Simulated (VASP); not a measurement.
In3As, 4 atoms in the cell. Symmetry: P4/mmm, No. 123, tetragonal system. The conventional cell has a = 4.502 Å, b = 4.502 Å, c = 4.547 Å, α = 90.00°, β = 90.00°, γ = 90.00°. In (site symmetry mmm) has 8 In at 3.18 to 3.20 Å and 4 As at 3.20 Å within 4.2 Å. In (site symmetry 4/mmm) has 4 As at 3.18 Å and 8 In at 3.20 Å within 4.2 Å. Within 4.2 Å of As (site symmetry 4/mmm) lie 12 In at 3.18 to 3.20 Å.  This cell differs from its parent crystal: strain +0.0100 x Voigt [0, 1, 0, 0, 0, 0].

```yaml
Program: VASP 6.6.1
Task: single point
Functional: PBEsol
Dispersion: D3(BJ)
Potentials_or_basis: VASP PAW PBE potentials, release 64 (In_d, As)
Cutoff: 520 eV
k_mesh: 10 × 10 × 10
Occupations: gaussian, width 0.15 eV
Spin: no spin polarisation
Dipole_correction: no
Further_INCAR_settings: ALGO = Fast; EDIFF = 1e-06; NBANDS = 30
```

Potentials or basis: VASP PAW PBE potentials, release 64 (In_d, As).

Launch:

```sh
$ cat potpaw_PBE.64/In_d/POTCAR potpaw_PBE.64/As/POTCAR > POTCAR
$ mpirun -np 1 vasp_std > vasp.out
```

Hardware: 1 thread of Intel(R) Xeon(R) 6975P-C (Granite Rapids) (shared host).

Question: Estimate the wall time of this run.

Answer: Wall time 3.3 min on 1 thread of Intel(R) Xeon(R) 6975P-C (Granite Rapids), on a shared host, peak memory 0.43 GiB. Counts: scf iterations 15, k points 126.
